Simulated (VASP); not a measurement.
**TaN: single point with PBEsol**

Crystal: TaN.

```
Ta N
1.0
     2.97263    0.00000    0.00179
    -1.48632    2.57437    0.00000
     1.48791    0.85905    2.68017
Ta N
1 1
Direct
  0.00000 0.00000 0.00000
  0.00000 0.50000 0.50000
```

```yaml
Program: VASP 6.6.1
Task: single point
Functional: PBEsol
Potentials_or_basis: VASP PAW PBE potentials, release 64 (Ta_sv_GW, N)
Cutoff: 700 eV
k_mesh: 12 × 12 × 13
Occupations: gaussian, width 0.1 eV
Spin: no spin polarisation
Dipole_correction: no
Further_INCAR_settings: ALGO = Normal; EDIFF = 1e-06; NBANDS = 16
```

| Property | Result |
| --- | --- |
| Pressure | 8.6 GPa |
| Band gap on the k mesh | zero (bands 9 and 10 overlap by 3.14 eV) |

Stress tensor (GPa, compression positive):
```
12.84  0.15  0.02
 0.15 12.67  0.01
 0.02  0.01  0.17
```

Levels at points of the mesh, in eV from the Fermi level:
```
           k point  band 5  band 6  band 7  band 8  band 9  band 10  band 11  band 12  band 13  band 14
(0.00, 0.00, 0.00)  -18.96   -4.14   -3.50   -3.50   -3.27    -1.69    -1.69     0.32     0.33     2.21
(0.50, 0.00, 0.00)  -17.64   -6.60   -5.66   -4.78   -4.26     2.15     3.48     4.15     4.88     7.71
(0.00, 0.50, 0.00)  -15.58  -10.54   -8.37   -7.35    0.58     3.15     3.35     3.97     7.99     8.35
```

Run time: 12 min on 1 thread of AMD EPYC 7571 (shared host), peak memory 0.38 GiB.

Caveat: the stress differs along the axes, from 0 to 13 GPa; the PAW data sets were made with another functional, which shifts forces and pressure a little; spin-orbit coupling is left out, which moves the levels of the heavy elements.
